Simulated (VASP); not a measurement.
# Mg7Fe: single point with PBE

Crystal: Mg7Fe.

```
CELL_PARAMETERS angstrom
6.13018 0.00000 0.00000
-3.06509 5.30889 0.00000
0.00000 0.00000 4.90889
ATOMIC_POSITIONS crystal
Fe 0.99656 0.99695 0.00504
Mg 0.33482 0.65652 0.50332
Mg 0.84916 0.69021 0.50601
Mg 0.84317 0.15732 0.50523
Mg 0.31180 0.15643 0.49098
Mg 0.00707 0.50510 0.01084
Mg 0.49627 0.50071 0.99358
Mg 0.49228 0.00355 0.00677
```

This cell differs from its parent crystal: atoms moved at random.

```yaml
Program: VASP 6.6.1
Task: single point
Functional: PBE
Potentials_or_basis: VASP PAW PBE potentials, release 64 (Fe, Mg)
Cutoff: 520 eV
k_mesh: 5 × 5 × 6
Occupations: fermi-dirac, width 0.05 eV
Spin: collinear spin, ferromagnetic start
Starting_moments: "[3.0, 0.0, 0.0, 0.0, 0.0, 0.0, 0.0, 0.0] μB"
```

```json
{
 "Pressure": "1.5 GPa",
 "Largest force": "0.296 eV/Å",
 "Net moment": "2.40 μB per cell",
 "Site moments": "Fe +2.60; Mg +0.01, -0.01 (each value once) μB",
 "Valence electrons inside the program's atomic spheres": "Fe 6.78; Mg 0.39, 0.38, 0.37 (each value once)"
}
```

Forces in eV/Å, atoms in the order of the input:
```
Fe  -0.009  0.070 -0.043
Mg  -0.096  0.268 -0.003
Mg  -0.036 -0.278 -0.033
Mg  -0.223  0.029  0.058
Mg   0.226  0.056  0.154
Mg  -0.229 -0.143 -0.123
Mg   0.205  0.011  0.143
Mg   0.162 -0.013 -0.153
```

Stress tensor (GPa, compression positive):
```
 1.78 -0.14 -0.09
-0.14  1.64 -0.09
-0.09 -0.09  1.18
```

Levels at points of the mesh, in eV from the Fermi level:
Spin up:
| k point | band 11 | band 12 | band 13 | band 14 | band 15 | band 16 |
| --- | --- | --- | --- | --- | --- | --- |
| (0.00, 0.00, 0.00) | -1.42 | -1.25 | -1.21 | -0.12 | 3.14 | 3.30 |
| (0.00, 0.00, 0.50) | -0.93 | -0.57 | -0.55 | -0.18 | -0.04 | 0.57 |
Spin down:
| k point | band 7 | band 8 | band 9 | band 10 | band 11 | band 12 | band 13 | band 14 |
| --- | --- | --- | --- | --- | --- | --- | --- | --- |
| (0.00, 0.00, 0.00) | -1.92 | -1.47 | -0.97 | -0.04 | -0.02 | 0.49 | 0.51 | 0.96 |
| (0.00, 0.00, 0.50) | -1.01 | -0.94 | -0.74 | -0.70 | -0.65 | -0.61 | -0.39 | -0.14 |

Run time: 25 min on 1 thread of Oxide Virtual Turin-like Processor, on a shared host, peak memory 0.64 GiB.

Caveat: the cell differs from its parent crystal (atoms moved at random).
